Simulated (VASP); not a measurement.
# ZnSe in VASP: notebook

The runs below take ZnSe through single point, with PBE.

All numbers are computed with VASP 6.6.1; they aren't measurements. Logs are shortened: lines on timing, memory, paths and dates and some standing lists are left out, and cuts for length are marked.

## Step 1: The cell of the first run

Symmetry: F-43m, No. 216, cubic system. The conventional cell has a = 5.665 Å, b = 5.665 Å, c = 5.665 Å, α = 90.00°, β = 90.00°, γ = 90.00°. Zn (site symmetry -43m) has 4 Se at 2.45 Å within 3.2 Å. Within 3.2 Å of Se (site symmetry -43m) lie 4 Zn at 2.45 Å.

## Step 2: Single point, PBE

Contents of INCAR:

```
PREC = Accurate
ENCUT = 520
EDIFF = 1E-7
ISMEAR = 0
SIGMA = 0.01
LREAL = F
LASPH = T
NELM = 100
ALGO = Normal
ISIF = 2
LWAVE = F
LCHARG = T
GGA = PE
LELF = T
LVHAR = T
NBANDS = 16
```

Contents of KPOINTS:

```
regular mesh
0
Gamma
  4 4 4
```

Contents of POSCAR:

```
ZnSe
1.0
    0.0000000000      2.8324246769      2.8324246769
    2.8324246769      0.0000000000      2.8324246769
    2.8324246769      2.8324246769      0.0000000000
Zn Se
1 1
Direct
    0.0000000000      0.0000000000      0.0000000000
    0.2500000000      0.2500000000      0.2500000000
```

Potentials or basis: VASP PAW PBE potentials, release 64 (Zn, Se).

On the command line:

```console
$ cat potpaw_PBE.64/Zn/POTCAR potpaw_PBE.64/Se/POTCAR > POTCAR
$ mpirun -np 1 vasp_std > vasp.out
```

OUTCAR:

```text
PREC = Accurate
   ENCUT = 520
   EDIFF = 1E-7
   ISMEAR = 0
   LREAL = F
   LASPH = T
   NELM = 100
   ISIF = 2
   GGA = PE

 ion  position               nearest neighbor table
   1  0.000  0.000  0.000-   2 2.45   2 2.45   2 2.45   2 2.45
   2  0.250  0.250  0.250-   1 2.45   1 2.45   1 2.45   1 2.45

  LATTYP: Found a face centered cubic cell.
 ALAT       =     5.6648493538

  Lattice vectors:

 A1 = (   0.0000000000,   2.8324246769,   2.8324246769)
 A2 = (   2.8324246769,   0.0000000000,   2.8324246769)
 A3 = (   2.8324246769,   2.8324246769,   0.0000000000)

Analysis of symmetry for initial positions (statically):
=====================================================================
 Subroutine PRICEL returns:
 Original cell was already a primitive cell.

 Routine SETGRP: Setting up the symmetry group for a
 face centered cubic supercell.

 Subroutine GETGRP returns: Found 24 space group operations
 (whereof 24 operations were pure point group operations)
 out of a pool of 48 trial point group operations.

The static configuration has the point symmetry T_d .

Analysis of symmetry for dynamics (positions and initial velocities):
=====================================================================
 Subroutine PRICEL returns:
 Original cell was already a primitive cell.

 Routine SETGRP: Setting up the symmetry group for a
 face centered cubic supercell.

 Subroutine GETGRP returns: Found 24 space group operations
 (whereof 24 operations were pure point group operations)
 out of a pool of 48 trial point group operations.

The dynamic configuration has the point symmetry T_d .

 Subroutine INISYM returns: Found 24 space group operations
 (whereof 24 operations are pure point group operations),
 and found     1 'primitive' translations

----------------------------------------------------------------------------------------

                                     Primitive cell

  volume of cell :      45.4470

  direct lattice vectors                    reciprocal lattice vectors
     0.000000000  2.832424677  2.832424677    -0.176527201  0.176527201  0.176527201
     2.832424677  0.000000000  2.832424677     0.176527201 -0.176527201  0.176527201
     2.832424677  2.832424677  0.000000000     0.176527201  0.176527201 -0.176527201

  length of vectors
     4.005653392  4.005653392  4.005653392     0.305754081  0.305754081  0.305754081

  position of ions in fractional coordinates (direct lattice)
     0.000000000  0.000000000  0.000000000
     0.250000000  0.250000000  0.250000000

  ion indices of the primitive-cell ions
   primitive index   ion index
                 1           1
                 2           2

----------------------------------------------------------------------------------------

 KPOINTS: regular mesh

Automatic generation of k-mesh.
 Grid dimensions read from file:
 generate k-points for:    4    4    4

 Generating k-lattice:

  Cartesian coordinates                     Fractional coordinates (reciprocal lattice)
    -0.044131800  0.044131800  0.044131800     0.250000000  0.000000000  0.000000000
     0.044131800 -0.044131800  0.044131800     0.000000000  0.250000000  0.000000000
     0.044131800  0.044131800 -0.044131800     0.000000000  0.000000000  0.250000000

  Length of vectors
     0.076438520  0.076438520  0.076438520

  Shift w.r.t. Gamma in fractional coordinates (k-lattice)
     0.000000000  0.000000000  0.000000000

 Subroutine IBZKPT returns following result:
 ===========================================

 Found      8 irreducible k-points:

 Following reciprocal coordinates:
            Coordinates               Weight
  0.000000  0.000000  0.000000      1.000000
  0.250000  0.000000  0.000000      8.000000
  0.500000  0.000000  0.000000      4.000000
  0.250000  0.250000  0.000000      6.000000
  0.500000  0.250000  0.000000     24.000000
 -0.250000  0.250000  0.000000     12.000000
  0.500000  0.500000  0.000000      3.000000
 -0.250000  0.500000  0.250000      6.000000
   k-points           NKPTS =      8   k-points in BZ     NKDIM =      8   number of bands    NBANDS=     16
   number of dos      NEDOS =    301   number of ions     NIONS =      2
   total plane-waves  NPLWV =  27000
   dimension x,y,z NGX =    30 NGY =   30 NGZ =   30
   dimension x,y,z NGXF=    60 NGYF=   60 NGZF=   60
   ions per type =               1   1
   NGX,Y,Z   is equivalent  to a cutoff of  12.45, 12.45, 12.45 a.u.
   NGXF,Y,Z  is equivalent  to a cutoff of  24.90, 24.90, 24.90 a.u.
 SYSTEM =  unknown system
   PREC   = accura    normal or accurate (medium, high low for compatibility)
   ISTART =      0    job   : 0-new  1-cont  2-samecut
   ICHARG =      2    charge: 1-file 2-atom 10-const
   ISPIN  =      1    spin polarized calculation?
   LNONCOLLINEAR =      F non collinear calculations
   LSORBIT =      F    spin-orbit coupling
   LASPH  =      T    aspherical Exc in radial PAW
   ENCUT  =  520.0 eV  38.22 Ry    6.18 a.u.   7.45  7.45  7.45*2*pi/ulx,y,z
   NELM   =    100;   NELMIN=  2; NELMDL= -5     # of ELM steps
   EDIFF  = 0.1E-06   stopping-criterion for ELM
   LREAL  =      F    real-space projection
   EDIFFG = 0.1E-05   stopping-criterion for IOM
   NSW    =      0    number of steps for IOM
   IBRION =     -1    ionic relax: 0-MD 1-quasi-New 2-CG
   NFREE  =      0    steps in history (QN), initial steepest desc. (CG)
   ISIF   =      2    stress and relaxation
   ISYM   =      2    0-nonsym 1-usesym 2-fastsym
   POTIM  = 0.5000    time-step for ionic-motion
   TEBEG  =    0.0;   TEEND  =   0.0 temperature during run
   PSTRESS=    0.0 pullay stress
   NELECT =      18.0000    total number of electrons
   NUPDOWN=      -1.0000    fix difference up-down
   EMIN   =  10.00;   EMAX   =-10.00  energy-range for DOS
   EFERMI =   0.00;   METHOD = LEGACY
   ISMEAR =     0;   SIGMA  =   0.01  broadening in eV -4-tet -1-fermi 0-gaus
   EFERMI_NEDOS =   21; number of points for ismear=-14 and -15
   IALGO  =     38    algorithm
   IMIX   =      4    mixing-type and parameters
     AMIX     =   0.40;   BMIX     =  1.00
     AMIX_MAG =   1.60;   BMIX_MAG =  1.00
  volume/ion in A,a.u.               =      22.72       153.35
  Fermi-wavevector in a.u.,A,eV,Ry     =   1.202257  2.271936 19.666157  1.445422
  Thomas-Fermi vector in A             =   2.338043
   LORBIT       =      0    0 simple, 1 ext, 2 COOP (PROOUT), +10 PAW based schemes
   GGA     = PE    functional components
   LHFCALC =     F    Hartree Fock is set to
   AEXX    =    0.0000 exact exchange contribution
   IVDW    =     0    specifies the selected vdW correction
   LEPSILON=     F    determine dielectric tensor
   LRPA    =     F    only Hartree local field effects (RPA)
 non-spin polarized calculation
 Gauss-broadening in eV      SIGMA  =   0.01
  energy-cutoff  :      520.00
  volume of cell :       45.45
 maximum number of plane-waves:      1243
 NGX is ok and might be reduce to    30
   NGX = 15   NGY = 15   NGZ = 15

 number of electron      18.0000011 magnetization

 Free energy of the ion-electron system (eV)
  ---------------------------------------------------
  ext. energy  EPLUGINS =         0.00000000
  ---------------------------------------------------
  free energy    TOTEN  =        -5.95200252 eV

  energy without entropy =       -5.95200252  energy(sigma->0) =       -5.95200252

 E-fermi :   1.7536     XC(G=0):  -9.3139

 val. band max:        1.6565664508   @ k =   0.0000   0.0000   0.0000
 cond. band min:       2.9401567739   @ k =   0.0000   0.0000   0.0000
 fundamental gap:      1.2835903232
 Fermi energy:         1.7536081277

 k-point     1 :       0.0000    0.0000    0.0000
  band No.  band energies     occupation
      1     -11.6073      2.00000
      2      -4.9241      2.00000
      3      -4.9241      2.00000
      4      -4.9241      2.00000
      5      -4.5561      2.00000
      6      -4.5561      2.00000
[... 8 lines left out ...]
     15      13.1023      0.00000
     16      13.1023      0.00000

 k-point     2 :       0.2500    0.0000    0.0000
  band No.  band energies     occupation
      1     -11.2427      2.00000
      2      -4.8734      2.00000
      3      -4.8734      2.00000
      4      -4.8615      2.00000
      5      -4.5559      2.00000
      6      -4.5559      2.00000
[... 8 lines left out ...]
     15      12.0825      0.00000
     16      12.3651      0.00000

 k-point     3 :       0.5000    0.0000    0.0000
  band No.  band energies     occupation
      1     -10.8121      2.00000
      2      -4.8367      2.00000
      3      -4.8367      2.00000
      4      -4.5374      2.00000
      5      -4.5374      2.00000
      6      -4.3955      2.00000
[... 8 lines left out ...]
     15      14.7538      0.00000
     16      14.7538      0.00000

 k-point     4 :       0.2500    0.2500    0.0000
  band No.  band energies     occupation
      1     -11.1201      2.00000
      2      -4.9340      2.00000
      3      -4.8133      2.00000
      4      -4.8133      2.00000
      5      -4.5814      2.00000
      6      -4.5318      2.00000
[... 8 lines left out ...]
     15      13.9686      0.00000
     16      15.4352      0.00000

 k-point     5 :       0.5000    0.2500    0.0000
  band No.  band energies     occupation
      1     -10.6859      2.00000
      2      -4.8403      2.00000
      3      -4.7548      2.00000
      4      -4.6566      2.00000
      5      -4.5287      2.00000
      6      -4.4129      2.00000
[... 8 lines left out ...]
     15      14.9217      0.00000
     16      15.7759      0.00000

 k-point     6 :      -0.2500    0.2500    0.0000
  band No.  band energies     occupation
      1     -10.8317      2.00000
      2      -4.8250      2.00000
      3      -4.8072      2.00000
      4      -4.6692      2.00000
      5      -4.5678      2.00000
      6      -4.5056      2.00000
[... 8 lines left out ...]
     15      13.6399      0.00000
     16      15.7554      0.00000

 k-point     7 :       0.5000    0.5000    0.0000
  band No.  band energies     occupation
      1     -10.5416      2.00000
      2      -4.8922      2.00000
      3      -4.6713      2.00000
      4      -4.6713      2.00000
      5      -4.5076      2.00000
      6      -4.3747      2.00000
[... 8 lines left out ...]
     15      15.5782      0.00000
     16      16.0790      0.00000

 k-point     8 :      -0.2500    0.5000    0.2500
  band No.  band energies     occupation
      1     -10.5366      2.00000
      2      -4.8069      2.00000
      3      -4.7176      2.00000
      4      -4.5881      2.00000
      5      -4.5854      2.00000
      6      -4.2530      2.00000
[... 8 lines left out ...]
     15      15.4183      0.00000
     16      15.7530      0.00000

------------------------ aborting loop because EDIFF is reached ----------------------------------------

  FORCE on cell =-STRESS in cart. coord.  units (eV):
  Direction    XX          YY          ZZ          XY          YZ          ZX
  --------------------------------------------------------------------------------------
  -------------------------------------------------------------------------------------
  Total        0.7907599      0.7907599      0.7907599      0.0000000      0.0000000      0.0000000
  in kB       27.8772609     27.8772609     27.8772609      0.0000000      0.0000000      0.0000000
  external PRESSURE =      27.8772609 kB  Pullay stress =       0.0000000 kB

 VOLUME and BASIS-vectors are now :
 -----------------------------------------------------------------------------
  energy-cutoff  :      520.00
  volume of cell :       45.45
      direct lattice vectors                 reciprocal lattice vectors
     0.000000000  2.832424677  2.832424677    -0.176527201  0.176527201  0.176527201
     2.832424677  0.000000000  2.832424677     0.176527201 -0.176527201  0.176527201
     2.832424677  2.832424677  0.000000000     0.176527201  0.176527201 -0.176527201

 POSITION                                       TOTAL-FORCE (eV/Angst)
 -----------------------------------------------------------------------------------
      0.00000      0.00000      0.00000         0.000000      0.000000     -0.000000
      1.41621      1.41621      1.41621        -0.000000     -0.000000      0.000000
 -----------------------------------------------------------------------------------
    total drift:                               -0.000001     -0.000001     -0.000001

  FREE ENERGIE OF THE ION-ELECTRON SYSTEM (eV)
  ---------------------------------------------------
  free  energy   TOTEN  =        -5.9520025209 eV

  energy  without entropy=       -5.9520025209  energy(sigma->0) =       -5.95200252
```

It took 13 s on 1 thread of Intel Xeon 8259CL, shared host; peak memory 0.16 GiB.

What came out:

- Free energy: -5.9520 eV
- Pressure: 2.8 GPa
- Band gap on the k mesh: 1.28 eV

Caveat: the k points lie up to 0.48 Å⁻¹ apart.

(Part 1 of 2 ends here.)
